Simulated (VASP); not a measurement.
# Ni3O4 (Cmmm) in VASP: further runs, part 2 of 2

VASP 6.6.1. The steps go on from the part before.

### Step 4. Single point, PBEsol (strain -0.015 along x and y, -0.015 along z)

Input file INCAR:

```
ALGO = Normal
EDIFF = 1E-6
ENCUT = 520
GGA = PS
ISIF = 2
ISMEAR = 0
LASPH = True
LCHARG = False
LREAL = False
LWAVE = False
NBANDS = 36
NELM = 100
PREC = Accurate
SIGMA = 0.15
```

Input file KPOINTS:

```
k-points
0
Gamma
  8 8 14
```

Input file POSCAR:

```
Ni3O4
1.0
    2.8803688728     -3.8649663245      0.0000000000
    2.8803688728      3.8649663245      0.0000000000
    0.0000000000      0.0000000000      2.8045556269
Ni O
3 4
Direct
    0.5000000000      0.0000000000      0.5000000000
    0.0000000000      0.5000000000      0.5000000000
    0.0000000000      0.0000000000      0.0000000000
    0.7878888826      0.7878888826      0.5000000000
    0.2121111174      0.2121111174      0.5000000000
    0.2371644473      0.7628355527      0.0000000000
    0.7628355527      0.2371644473      0.0000000000
```

On the command line:

```sh
> cat potpaw_PBE.64/Ni/POTCAR potpaw_PBE.64/O/POTCAR > POTCAR
> mpirun -np 1 vasp_std > vasp.out
```

Wall time 3.5 min (1 thread of Intel Xeon 6975P-C (Granite Rapids), shared host); peak memory 0.38 GiB.

The run converged. Its results:

```
Free energy            : -44.1507 eV
Pressure               : 11.9 GPa
Largest force          : 0.562 eV/Å
Band gap on the k mesh : zero (bands 27 and 28 overlap by 0.34 eV)
```

Forces on the atoms (eV/Å):
```
Ni   0.000  0.000  0.000
Ni   0.000  0.000  0.000
Ni   0.000  0.000  0.000
O   -0.562  0.000  0.000
O    0.562  0.000  0.000
O    0.000 -0.488  0.000
O    0.000  0.488  0.000
```

Stress tensor (GPa, compression positive):
```
10.88  0.00  0.00
 0.00 12.70  0.00
 0.00  0.00 12.13
```

Levels at points of the mesh, in eV from the Fermi level:
```tsv
k point	band 25	band 26	band 27	band 28	band 29	band 30
(0.00, 0.00, 0.00)	-1.15	-1.10	-0.80	0.76	1.07	1.45
(0.50, 0.00, 0.00)	-1.06	0.07	0.11	0.18	0.21	0.76
(0.50, 0.50, 0.00)	-1.06	-0.84	-0.35	-0.13	-0.06	0.72
(0.00, 0.00, 0.50)	-0.93	-0.59	-0.24	0.05	0.18	0.31
(0.50, 0.00, 0.50)	-0.89	0.09	0.15	0.17	0.26	0.58
(0.50, 0.50, 0.50)	-0.91	-0.91	-0.71	0.68	0.80	1.54
```

Caveat: the cell differs from its parent crystal (strain -0.015 along x and y, -0.015 along z); the cell stands under pressure; the PAW data sets were made with another functional, which shifts forces and pressure a little; the run has no spin polarisation; semilocal functionals often make such compounds metallic where correlation or magnetic order opens a gap, which also shifts bond lengths. Spin polarisation is off, so any magnetic state and its effect on volume and gap are missing.

### Step 5. Single point, PBEsol (strain -0.030 along x and y, +0.030 along z)

Input file INCAR:

```
PREC = Accurate
ENCUT = 520
EDIFF = 1E-6
ISMEAR = 0
SIGMA = 0.15
LREAL = F
LASPH = T
NELM = 80
ALGO = Normal
ISIF = 2
LWAVE = F
LCHARG = T
GGA = PS
LELF = T
LVHAR = T
NBANDS = 36
```

Input file KPOINTS:

```
regular mesh
0
Gamma
  8 8 14
```

Edit POSCAR of step 4 so:

```diff
@@ -2,5 +2,5 @@
 1.0
-    2.8803688728     -3.8649663245      0.0000000000
-    2.8803688728      3.8649663245      0.0000000000
-    0.0000000000      0.0000000000      2.8045556269
+    2.8365053875     -3.8061089693      0.0000000000
+    2.8365053875      3.8061089693      0.0000000000
+    0.0000000000      0.0000000000      2.9326825337
 Ni O
```

On the command line:

```sh
> cat potpaw_PBE.64/Ni/POTCAR potpaw_PBE.64/O/POTCAR > POTCAR
> mpirun -np 1 vasp_std > vasp.out
```

Wall time 3.6 min (1 thread of Intel Xeon 6975P-C (Granite Rapids), shared host); peak memory 0.38 GiB.

Results (log left out):

- Free energy: -44.1336 eV
- Pressure: 8.0 GPa
- Largest force: 0.754 eV/Å
- Band gap on the k mesh: zero (bands 27 and 28 overlap by 0.38 eV)

Forces in eV/Å, atoms in the order of the input:
```
Ni   0.000  0.000  0.000
Ni   0.000  0.000  0.000
Ni   0.000  0.000  0.000
O   -0.334  0.000  0.000
O    0.334  0.000  0.000
O    0.000 -0.754  0.000
O    0.000  0.754  0.000
```

Stress tensor (GPa, compression positive):
```
 7.70  0.00  0.00
 0.00 14.55  0.00
 0.00  0.00  1.71
```

Levels at points of the mesh, in eV from the Fermi level:
| k point | band 25 | band 26 | band 27 | band 28 | band 29 | band 30 |
| --- | --- | --- | --- | --- | --- | --- |
| (0.00, 0.00, 0.00) | -1.18 | -0.85 | -0.73 | 0.83 | 1.03 | 1.43 |
| (0.50, 0.00, 0.00) | -1.00 | 0.05 | 0.17 | 0.19 | 0.30 | 0.82 |
| (0.50, 0.50, 0.00) | -0.80 | -0.80 | -0.25 | -0.10 | -0.01 | 0.62 |
| (0.00, 0.00, 0.50) | -0.93 | -0.63 | -0.24 | 0.09 | 0.23 | 0.24 |
| (0.50, 0.00, 0.50) | -1.03 | 0.02 | 0.09 | 0.14 | 0.20 | 0.62 |
| (0.50, 0.50, 0.50) | -1.01 | -0.91 | -0.73 | 0.56 | 0.97 | 1.33 |

Caveat: the cell differs from its parent crystal (strain -0.030 along x and y, +0.030 along z); the cell stands under pressure; the PAW data sets were made with another functional, which shifts forces and pressure a little; the run has no spin polarisation; semilocal functionals often make such compounds metallic where correlation or magnetic order opens a gap, which also shifts bond lengths. Spin polarisation is off, so any magnetic state and its effect on volume and gap are missing.

### Step 6. Single point, PBEsol (strain +0.000 along x and y, -0.030 along z)

Input file INCAR:

```
PREC = Accurate
ENCUT = 520
EDIFF = 1E-6
ISMEAR = 0
SIGMA = 0.15
LREAL = F
LASPH = T
NELM = 60
ALGO = Normal
ISIF = 2
LWAVE = F
LCHARG = F
GGA = PS
NBANDS = 36
```

KPOINTS is that of step 5.

Edit POSCAR of step 5 so:

```diff
@@ -2,5 +2,5 @@
 1.0
-    2.8365053875     -3.8061089693      0.0000000000
-    2.8365053875      3.8061089693      0.0000000000
-    0.0000000000      0.0000000000      2.9326825337
+    2.9242323582     -3.9238236797      0.0000000000
+    2.9242323582      3.9238236797      0.0000000000
+    0.0000000000      0.0000000000      2.7618466579
 Ni O
```

Potentials or basis: VASP PAW PBE potentials, release 64 (Ni, O).

On the command line:

```sh
> cat potpaw_PBE.64/Ni/POTCAR potpaw_PBE.64/O/POTCAR > POTCAR
> mpirun -np 1 vasp_std > vasp.out
```

Wall time 3.2 min (1 thread of Intel Xeon 6975P-C (Granite Rapids), shared host); peak memory 0.39 GiB.

Results (log left out):

| Property | Result |
| --- | --- |
| Free energy | -44.1865 eV |
| Pressure | 8.0 GPa |
| Largest force | 0.432 eV/Å |
| Band gap on the k mesh | zero (bands 27 and 28 overlap by 0.40 eV) |

Forces in eV/Å, atoms in the order of the input:
```
Ni   0.000  0.000  0.000
Ni   0.000  0.000  0.000
Ni   0.000  0.000  0.000
O   -0.432  0.000  0.000
O    0.432  0.000  0.000
O    0.000 -0.177  0.000
O    0.000  0.177  0.000
```

Stress tensor (GPa, compression positive):
```
 6.76  0.00  0.00
 0.00  5.64  0.00
 0.00  0.00 11.55
```

Levels at points of the mesh, in eV from the Fermi level:
| k point | band 25 | band 26 | band 27 | band 28 | band 29 | band 30 |
| --- | --- | --- | --- | --- | --- | --- |
| (0.00, 0.00, 0.00) | -1.18 | -1.11 | -0.80 | 0.72 | 1.10 | 1.43 |
| (0.50, 0.00, 0.00) | -1.03 | 0.07 | 0.10 | 0.16 | 0.19 | 0.72 |
| (0.50, 0.50, 0.00) | -0.99 | -0.81 | -0.37 | -0.18 | -0.06 | 0.79 |
| (0.00, 0.00, 0.50) | -0.91 | -0.57 | -0.22 | 0.00 | 0.19 | 0.45 |
| (0.50, 0.00, 0.50) | -0.77 | 0.04 | 0.17 | 0.21 | 0.30 | 0.54 |
| (0.50, 0.50, 0.50) | -0.85 | -0.75 | -0.70 | 0.72 | 0.76 | 1.61 |

Caveat: the cell differs from its parent crystal (strain +0.000 along x and y, -0.030 along z); the cell stands under pressure; the PAW data sets were made with another functional, which shifts forces and pressure a little; the run has no spin polarisation; semilocal functionals often make such compounds metallic where correlation or magnetic order opens a gap, which also shifts bond lengths.

### Step 7. Summary

```tsv
cell	gap on the mesh (eV)	pressure (GPa)	largest force (eV/Å)
a = 5.040, b = 5.040, c = 2.933 Å, angles 90.0, 90.0, 106.6°, 7 atoms	none	-16.2	0.75
a = 4.747, b = 4.747, c = 2.890 Å, angles 90.0, 90.0, 106.6°, 7 atoms	none	11.9	0.81
a = 4.820, b = 4.820, c = 2.805 Å, angles 90.0, 90.0, 106.6°, 7 atoms	none	11.9	0.56
a = 4.747, b = 4.747, c = 2.933 Å, angles 90.0, 90.0, 106.6°, 7 atoms	none	8.0	0.75
a = 4.894, b = 4.894, c = 2.762 Å, angles 90.0, 90.0, 106.6°, 7 atoms	none	8.0	0.43
```

Alike in all rows: task single point; level PBEsol; potentials or basis VASP PAW PBE potentials, release 64 (Ni, O); no spin polarisation; k mesh 8 × 8 × 14; cutoff (eV) 520; smearing gaussian 0.15 eV.

Caveats: the PAW data sets were made with another functional, which shifts forces and pressure a little; the run has no spin polarisation; semilocal functionals often make such compounds metallic where correlation or magnetic order opens a gap, which also shifts bond lengths; the cell stands under pressure (at least some runs); the cell stands under tension (at least some runs).

Absolute energies hang on the potentials; compare differences alone.
